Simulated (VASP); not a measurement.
**As: single point with PBE+D3(BJ)**

As, a slab with vacuum:

```
As
1.0
     3.57134    0.00000    0.00000
    -1.78567    3.09287    0.00000
     0.00000    0.00000   16.89764
As
2
Direct
  0.33333 0.66667 0.31943
  0.66667 0.33333 0.23672
```

```json
{
 "Program": "VASP 6.6.1",
 "Task": "single point",
 "Functional": "PBE",
 "Dispersion": "D3(BJ)",
 "Potentials or basis": "VASP PAW PBE potentials, release 64 (As_d)",
 "Cutoff": "400 eV",
 "k mesh": "9 × 9 × 1",
 "Occupations": "gaussian, width 0.05 eV",
 "Spin": "no spin polarisation"
}
```

```
Largest force              : 0.027 eV/Å
Band gap on the k mesh     : 1.55 eV (least direct gap 2.04 eV)
Dispersion energy per atom : -0.212 eV
```

Forces in eV/Å, atoms in the order of the input:
```
As   0.000  0.000  0.027
As   0.000  0.000 -0.027
```

Levels at points of the mesh, in eV from the valence-band top:
```tsv
k point	band 13	band 14	band 15	band 16	band 17	band 18
(0.00, 0.00, 0.00)	-0.70	0.00	0.00	2.04	3.52	3.52
```

It took 42 s on 1 thread of AMD EPYC 7R13 Processor (Zen 3), with other jobs on the host, peak memory 0.2 GiB.
